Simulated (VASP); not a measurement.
Here is a VASP 6.6.1 calculation.

File INCAR:

```
SYSTEM = Zr
  PREC = Accurate
  ENCUT = 500
  EDIFF = 1E-6
  ISMEAR = 1
  SIGMA = 0.15
  LREAL = .False.
  LASPH = .True.
  NELM = 120
  ALGO = Normal
  ISIF = 2
  LWAVE = .False.
  LCHARG = .False.
  GGA = PS
  NBANDS = 19
  GGA_COMPAT = .False.
```

The input KPOINTS:

```
regular mesh
0
Gamma
  9 9 5
  0 0 0
```

File POSCAR:

```
Zr
1.0
    3.2320000000      0.0000000000      0.0000000000
   -1.6160000000      2.7989940000      0.0000000000
    0.0000000000      0.0000000000      5.1470000000
Zr
2
Direct
    0.3333333333      0.6666666667      0.2500000000
    0.6666666667      0.3333333333      0.7500000000
```

Potentials or basis: VASP PAW PBE potentials, release 64 (Zr_sv).

Run with:

```console
$ cat potpaw_PBE.64/Zr_sv/POTCAR > POTCAR
$ mpirun -np 1 vasp_std > vasp.out
```

Q: What does it give for the pressure?

A: -3.2 GPa.

Q: Estimate the band gap on the k mesh.

A: Zero (bands 12 and 13 overlap by 1.11 eV).

Stress tensor (GPa, compression positive):
```
-3.53  0.00  0.00
 0.00 -3.53  0.00
 0.00  0.00 -2.55
```

Caveat: the cell stands under tension; the PAW data sets were made with another functional, which shifts forces and pressure a little.

Cost: the PBEsol single point behind this (2 atoms in its input) needed 15 s on one MPI rank of Intel Xeon (Emerald Rapids). The host was shared, so the time is rough.
